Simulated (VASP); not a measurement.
# Re (P6_3/mmc) in VASP: further runs

Re is run at these levels: PBEsol; tasks: single point, relaxation of cell and atoms.

All numbers are computed with VASP 6.6.1; they aren't measurements. Logs are shortened: lines on timing, memory, paths and dates and some standing lists are left out, and cuts for length are marked.

## Step 1: The cell of the first run

The structure is hexagonal, space group P6_3/mmc (No. 194). The conventional cell has a = 2.750 Å, b = 2.750 Å, c = 4.443 Å, α = 90.00°, β = 90.00°, γ = 120.00°. Within 3.6 Å of Re (site symmetry -6m2) lie 12 Re at 2.73 to 2.75 Å.

## Step 2: Single point, PBEsol

Input file INCAR:

```
SYSTEM = Re
PREC     = Accurate       ! precision mode
ENCUT    = 520            ! plane-wave cutoff, eV
EDIFF    = 1E-6           ! SCF threshold, eV
ISMEAR   = 0              ! smearing method
SIGMA    = 0.15           ! smearing width, eV
LREAL    = .False.        ! projectors in reciprocal space
LASPH    = .True.         ! aspherical terms in the spheres
NELM     = 100            ! most SCF steps
ALGO     = Fast           ! electronic algorithm
ISIF     = 2              ! what is computed and relaxed
LWAVE    = .False.        ! write WAVECAR
LCHARG   = .False.        ! write CHGCAR
GGA      = PS             ! functional
NBANDS   = 14             ! bands
```

Input file KPOINTS:

```
Automatic mesh
0
Gamma
  15 15 8
  0 0 0
```

Input file POSCAR:

```
Re
1.0
    2.7502953086      0.0000000000      0.0000000000
   -1.3751476543      2.3818256051      0.0000000000
    0.0000000000      0.0000000000      4.4432902328
Re
2
Direct
    0.3333333333      0.6666666667      0.2500000000
    0.6666666667      0.3333333333      0.7500000000
```

Potentials or basis: VASP PAW PBE potentials, release 64 (Re).

The run is started by

```bash
cat potpaw_PBE.64/Re/POTCAR > POTCAR
mpirun -np 1 vasp_std > vasp.out
```

OUTCAR:

```text
SYSTEM = Re
   PREC = Accurate
   ENCUT = 520
   EDIFF = 1E-6
   ISMEAR = 0
   LREAL = .False.
   LASPH = .True.
   NELM = 100
   ISIF = 2
   GGA = PS

 ion  position               nearest neighbor table
   1  0.333  0.667  0.250-   2 2.73   2 2.73   2 2.73   2 2.73   2 2.73   2 2.73
   2  0.667  0.333  0.750-   1 2.73   1 2.73   1 2.73   1 2.73   1 2.73   1 2.73

  LATTYP: Found a hexagonal cell.
 ALAT       =     2.7502953086
 C/A-ratio  =     1.6155684151

  Lattice vectors:

 A1 = (   2.7502953086,   0.0000000000,   0.0000000000)
 A2 = (  -1.3751476543,   2.3818256051,   0.0000000000)
 A3 = (   0.0000000000,   0.0000000000,   4.4432902328)

Analysis of symmetry for initial positions (statically):
=====================================================================
 Subroutine PRICEL returns:
 Original cell was already a primitive cell.

 Routine SETGRP: Setting up the symmetry group for a
 hexagonal supercell.

 Subroutine GETGRP returns: Found 24 space group operations
 (whereof 12 operations were pure point group operations)
 out of a pool of 24 trial point group operations.

The static configuration has the point symmetry D_3d.
 The point group associated with its full space group is D_6h.

Analysis of symmetry for dynamics (positions and initial velocities):
=====================================================================
 Subroutine PRICEL returns:
 Original cell was already a primitive cell.

 Routine SETGRP: Setting up the symmetry group for a
 hexagonal supercell.

 Subroutine GETGRP returns: Found 24 space group operations
 (whereof 12 operations were pure point group operations)
 out of a pool of 24 trial point group operations.

The dynamic configuration has the point symmetry D_3d.
 The point group associated with its full space group is D_6h.

 Subroutine INISYM returns: Found 24 space group operations
 (whereof 12 operations are pure point group operations),
 and found     1 'primitive' translations

----------------------------------------------------------------------------------------

                                     Primitive cell

  volume of cell :      29.1068

  direct lattice vectors                    reciprocal lattice vectors
     2.750295309  0.000000000  0.000000000     0.363597319  0.209923010  0.000000000
    -1.375147654  2.381825605  0.000000000     0.000000000  0.419846020  0.000000000
     0.000000000  0.000000000  4.443290233     0.000000000  0.000000000  0.225058447

  length of vectors
     2.750295309  2.750295309  4.443290233     0.419846020  0.419846020  0.225058447
[... 93 lines left out ...]
   NUPDOWN=      -1.0000    fix difference up-down
   EMIN   =  10.00;   EMAX   =-10.00  energy-range for DOS
   EFERMI =   0.00;   METHOD = LEGACY
   ISMEAR =     0;   SIGMA  =   0.15  broadening in eV -4-tet -1-fermi 0-gaus
   EFERMI_NEDOS =   21; number of points for ismear=-14 and -15
   IALGO  =     68    algorithm
   IMIX   =      4    mixing-type and parameters
     AMIX     =   0.40;   BMIX     =  1.00
     AMIX_MAG =   1.60;   BMIX_MAG =  1.00
  volume/ion in A,a.u.               =      14.55        98.21
  Fermi-wavevector in a.u.,A,eV,Ry     =   1.282684  2.423920 22.385353  1.645277
  Thomas-Fermi vector in A             =   2.414981
   LORBIT       =      0    0 simple, 1 ext, 2 COOP (PROOUT), +10 PAW based schemes
   GGA     = PS    functional components
   LHFCALC =     F    Hartree Fock is set to
   AEXX    =    0.0000 exact exchange contribution
   IVDW    =     0    specifies the selected vdW correction
   LEPSILON=     F    determine dielectric tensor
   LRPA    =     F    only Hartree local field effects (RPA)
 non-spin polarized calculation
 RMM-DIIS sequential band-by-band and
 Gauss-broadening in eV      SIGMA  =   0.15
  energy-cutoff  :      520.00
  volume of cell :       29.11
 maximum number of plane-waves:       798
   NGX = 11   NGY = 11   NGZ = 17

 number of electron      14.0000001 magnetization

 Free energy of the ion-electron system (eV)
  ---------------------------------------------------
  ext. energy  EPLUGINS =         0.00000000
  ---------------------------------------------------
  free energy    TOTEN  =       -26.74769105 eV

  energy without entropy =      -26.73069451  energy(sigma->0) =      -26.73919278

 E-fermi :   7.8317     XC(G=0): -13.8799

 val. band max:        7.8187624279   @ k =   0.3333   0.3333   0.0000
 cond. band min:       7.8364984369   @ k =   0.1333   0.0667   0.0000
 fundamental gap:      0.0177360090
 Fermi energy:         7.8316588255

 k-point     1 :       0.0000    0.0000    0.0000
  band No.  band energies     occupation
      1      -2.1203      2.00000
      2       1.1298      2.00000
      3       6.2354      2.00000
      4       6.2385      2.00000
      5       6.2385      2.00000
      6       7.0918      2.00000
      7       7.0918      2.00000
      8       8.0432      0.04614
      9       8.0432      0.04614
     10       8.4851      0.00000
     11      11.2736      0.00000
     12      11.2736      0.00000
     13      17.9924      0.00000
     14      22.0432      0.00000
[... 377 lines left out ...]
      1       2.5620      2.00000
      2       2.9850      2.00000
      3       2.9878      2.00000
      4       5.0987      2.00000
      5       5.5563      2.00000
      6       6.1451      2.00000
      7       7.5151      1.99716
      8      10.8847      0.00000
      9      11.6160      0.00000
     10      11.6505      0.00000
     11      14.5622      0.00000
     12      15.1551      0.00000
     13      17.1011      0.00000
     14      20.1943      0.00000

 [... further k-points ...]

------------------------ aborting loop because EDIFF is reached ----------------------------------------

  FORCE on cell =-STRESS in cart. coord.  units (eV):
  Direction    XX          YY          ZZ          XY          YZ          ZX
  --------------------------------------------------------------------------------------
  -------------------------------------------------------------------------------------
  Total       -0.0026008     -0.0026008      0.0816023      0.0000000     -0.0000000      0.0000000
  in kB       -0.1431623     -0.1431623      4.4917865      0.0000000     -0.0000000      0.0000000
  external PRESSURE =       1.4018206 kB  Pullay stress =       0.0000000 kB

 VOLUME and BASIS-vectors are now :
 -----------------------------------------------------------------------------
  energy-cutoff  :      520.00
  volume of cell :       29.11
      direct lattice vectors                 reciprocal lattice vectors
     2.750295309  0.000000000  0.000000000     0.363597319  0.209923010  0.000000000
    -1.375147654  2.381825605  0.000000000     0.000000000  0.419846020  0.000000000
     0.000000000  0.000000000  4.443290233     0.000000000  0.000000000  0.225058447

 POSITION                                       TOTAL-FORCE (eV/Angst)
 -----------------------------------------------------------------------------------
     -0.00000      1.58788      1.11082        -0.000000      0.000000      0.000000
      1.37515      0.79394      3.33247         0.000000     -0.000000      0.000000
 -----------------------------------------------------------------------------------
    total drift:                               -0.000000      0.000000     -0.000000

  FREE ENERGIE OF THE ION-ELECTRON SYSTEM (eV)
  ---------------------------------------------------
  free  energy   TOTEN  =       -26.7476910479 eV

  energy  without entropy=      -26.7306945105  energy(sigma->0) =      -26.73919278
```

Run time: 34 s. Hardware: 1 thread of Intel Xeon 8481C, shared host; peak memory 0.17 GiB.

What came out:

* Free energy: -26.7477 eV
* Pressure: 0.1 GPa
* Band gap on the k mesh: zero (bands 7 and 8 overlap by 3.29 eV)

Caveat: the PAW data sets were made with another functional, which shifts forces and pressure a little; spin-orbit coupling is left out, which moves the levels of the heavy elements.

## Step 3: Single point, PBEsol

Input file INCAR:

```
SYSTEM = Re
ALGO = Normal
EDIFF = 1E-6
ENCUT = 520
GGA = PS
ISIF = 2
ISMEAR = 0
LASPH = .True.
LCHARG = .False.
LREAL = .False.
LWAVE = .False.
NBANDS = 14
NELM = 80
PREC = Accurate
SIGMA = 0.1
```

Input file KPOINTS:

```
k-points
0
Gamma
  18 18 10
  0 0 0
```

POSCAR is that of step 2.

Potentials or basis: VASP PAW PBE potentials, release 64 (Re).

The run is started by

```bash
cat potpaw_PBE.64/Re/POTCAR > POTCAR
mpirun -np 1 vasp_std > vasp.out
```

Run time: 54 s. Hardware: 1 thread of Intel Xeon 8481C, shared host; peak memory 0.2 GiB.

Results (log left out):

| Property | Result |
| --- | --- |
| Free energy | -26.7405 eV |
| Pressure | 0.0 GPa |
| Band gap on the k mesh | zero (bands 7 and 8 overlap by 3.23 eV) |

Stress tensor (GPa, compression positive):
```
 0.06  0.00  0.00
 0.00  0.06  0.00
 0.00  0.00 -0.08
```

Levels at points of the mesh, in eV from the Fermi level:
```tsv
k point	band 4	band 5	band 6	band 7	band 8	band 9	band 10	band 11
(0.00, 0.00, 0.00)	-1.60	-1.60	-0.74	-0.74	0.21	0.21	0.65	3.44
(0.50, 0.00, 0.00)	-1.96	-1.73	-1.38	-0.60	4.06	4.47	4.61	6.19
(0.00, 0.00, 0.50)	-2.41	-1.73	-1.73	-1.73	-1.73	2.61	2.61	2.61
(0.50, 0.00, 0.50)	-4.15	0.41	0.41	0.96	0.96	4.38	4.38	4.88
```

Caveat: the PAW data sets were made with another functional, which shifts forces and pressure a little; spin-orbit coupling is left out, which moves the levels of the heavy elements.

## Step 4: Single point, PBEsol

Input file INCAR:

```
SYSTEM = Re
  PREC = Accurate
  ENCUT = 520
  EDIFF = 1E-6
  ISMEAR = 0
  SIGMA = 0.15
  LREAL = .FALSE.
  LASPH = .TRUE.
  NELM = 100
  ALGO = Normal
  ISIF = 2
  LWAVE = .FALSE.
  LCHARG = .FALSE.
  GGA = PS
  NBANDS = 22
```

Input file KPOINTS:

```
regular mesh
0
G
  15 15 4
  0 0 0
```

Input file POSCAR:

```
Re
1.0
    2.7502953086      0.0000000000      0.0000000000
   -1.3751476543      2.3818256051      0.0000000000
    0.0000000000      0.0000000000      8.8865804656
Re
4
Direct
    0.3333333333      0.6666666667      0.1250000000
    0.3333333333      0.6666666667      0.6250000000
    0.6666666667      0.3333333333      0.3750000000
    0.6666666667      0.3333333333      0.8750000000
```

The run is started by

```bash
cat potpaw_PBE.64/Re/POTCAR > POTCAR
mpirun -np 1 vasp_std > vasp.out
```

Wall time 86 s (1 thread of Intel Xeon 8481C, shared host); peak memory 0.23 GiB.

Results (log left out):

* Free energy: -53.4954 eV
* Pressure: 0.1 GPa
* Band gap on the k mesh: zero (bands 14 and 15 overlap by 2.57 eV)

Stress tensor (GPa, compression positive):
```
-0.06  0.00  0.00
 0.00 -0.06  0.00
 0.00  0.00  0.39
```

Levels at points of the mesh, in eV from the Fermi level:
```tsv
k point	band 11	band 12	band 13	band 14	band 15	band 16	band 17	band 18
(0.00, 0.00, 0.00)	-1.60	-1.59	-1.59	-0.74	-0.74	0.21	0.21	0.65
(0.00, 0.00, 0.50)	-1.15	-1.15	-1.15	-1.15	-1.00	-1.00	1.11	1.11
```

Caveat: the PAW data sets were made with another functional, which shifts forces and pressure a little; spin-orbit coupling is left out, which moves the levels of the heavy elements.

## Step 5: Relaxation of cell and atoms, PBEsol

This run uses another cell than the first one, of 14.81 Å³/atom.

Input file INCAR:

```
PREC = Accurate
ENCUT = 600
EDIFF = 1E-7
ISMEAR = 0
SIGMA = 0.1
LREAL = False
LASPH = True
NELM = 60
ALGO = Normal
ISIF = 3
LWAVE = False
LCHARG = False
GGA = PS
IBRION = 2
NSW = 100
EDIFFG = -0.005
```

Input file KPOINTS:

```
regular mesh
0
Gamma
  18 18 10
```

Input file POSCAR:

```
Re
1.0
    2.7653363785      0.0000000000      0.0000000000
   -1.3826681893      2.3948515538      0.0000000000
    0.0000000000      0.0000000000      4.4735766300
Re
2
Direct
    0.3333333300      0.6666666700      0.2500000000
    0.6666666700      0.3333333300      0.7500000000
```

The run is started by

```bash
cat potpaw_PBE.64/Re/POTCAR > POTCAR
mpirun -np 1 vasp_std > vasp.out
```

It took 4.3 min on 1 thread of Intel Xeon 8481C, shared host; peak memory 0.24 GiB.

It converged, with:

| Quantity | Value |
| --- | --- |
| Free energy | -26.7422 eV |
| Relaxed volume | 14.56 Å³/atom |
| Relaxed cell | a = 2.751 Å, b = 2.751 Å, c = 4.443 Å, α = 90.00°, β = 90.00°, γ = 120.00° |
| Space group after relaxing (to 0.1 Å) | P6_3/mmc (No. 194) |
| Energy gained by relaxing | 5.4 meV/atom |
| Ionic steps | 9 |
| Pressure after relaxing | 0.0 GPa |
| Band gap on the k mesh | zero (bands 7 and 8 overlap by 3.23 eV) |

The path:
| step | energy change (eV) | largest force (eV/Å) | pressure (GPa) | volume (Å³) |
| --- | --- | --- | --- | --- |
| 1 | 0.0000 | 0.0000 | -6.68 | 29.63 |
| 2 | 0.1979 | 0.0000 | 34.65 | 27.06 |
| 3 | -0.0108 | 0.0000 | -0.20 | 29.13 |
| 4 | -0.0109 | 0.0000 | -0.03 | 29.12 |
| 5 | -0.0109 | 0.0000 | 0.11 | 29.11 |
| 6 | -0.0109 | 0.0000 | 0.10 | 29.11 |
| 7 | -0.0109 | 0.0000 | 0.11 | 29.11 |
| 8 | -0.0109 | 0.0000 | -0.33 | 29.14 |
| 9 | -0.0109 | 0.0000 | 0.00 | 29.12 |

Final structure:
```
Re
1.0
     2.75089    0.00000    0.00000
    -1.37544    2.38234    0.00000
     0.00000    0.00000    4.44301
Re
2
Direct
  0.33333 0.66667 0.25000
  0.66667 0.33333 0.75000
```

Levels at points of the mesh, in eV from the Fermi level:
```
           k point  band 4  band 5  band 6  band 7  band 8  band 9  band 10  band 11
(0.00, 0.00, 0.00)   -1.60   -1.60   -0.74   -0.74    0.21    0.21     0.65     3.44
(0.50, 0.00, 0.00)   -1.96   -1.73   -1.38   -0.59    4.06    4.47     4.61     6.18
(0.00, 0.00, 0.50)   -2.40   -1.73   -1.73   -1.73   -1.73    2.61     2.61     2.61
(0.50, 0.00, 0.50)   -4.14    0.41    0.41    0.96    0.96    4.38     4.38     4.88
```

Caveat: the PAW data sets were made with another functional, which shifts forces and pressure a little; spin-orbit coupling is left out, which moves the levels of the heavy elements.

## Step 6: Overview

```tsv
task	cell	k mesh	cutoff (eV)	smearing	gap on the mesh (eV)	pressure (GPa)
single point	a = 2.750, b = 2.750, c = 4.443 Å, angles 90.0, 90.0, 120.0°, 2 atoms, atomic positions A	15 × 15 × 8	520	gaussian 0.15 eV	none	0.1
single point	a = 2.750, b = 2.750, c = 4.443 Å, angles 90.0, 90.0, 120.0°, 2 atoms, atomic positions A	18 × 18 × 10	520	gaussian 0.1 eV	none	0.0
single point	a = 2.750, b = 2.750, c = 8.887 Å, angles 90.0, 90.0, 120.0°, 4 atoms, atomic positions B	15 × 15 × 4	520	gaussian 0.15 eV	none	0.1
relaxation of cell and atoms	relaxed from a = 2.765, b = 2.765, c = 4.474 Å, angles 90.0, 90.0, 120.0°, 2 atoms, atomic positions A	18 × 18 × 10	600	gaussian 0.1 eV	none	0.0
```

Alike in all rows: level PBEsol; potentials or basis VASP PAW PBE potentials, release 64 (Re); no spin polarisation.

Caveats: the PAW data sets were made with another functional, which shifts forces and pressure a little; spin-orbit coupling is left out, which moves the levels of the heavy elements.

Total energies depend on the potentials used, so only differences within one code and one set of settings carry meaning.
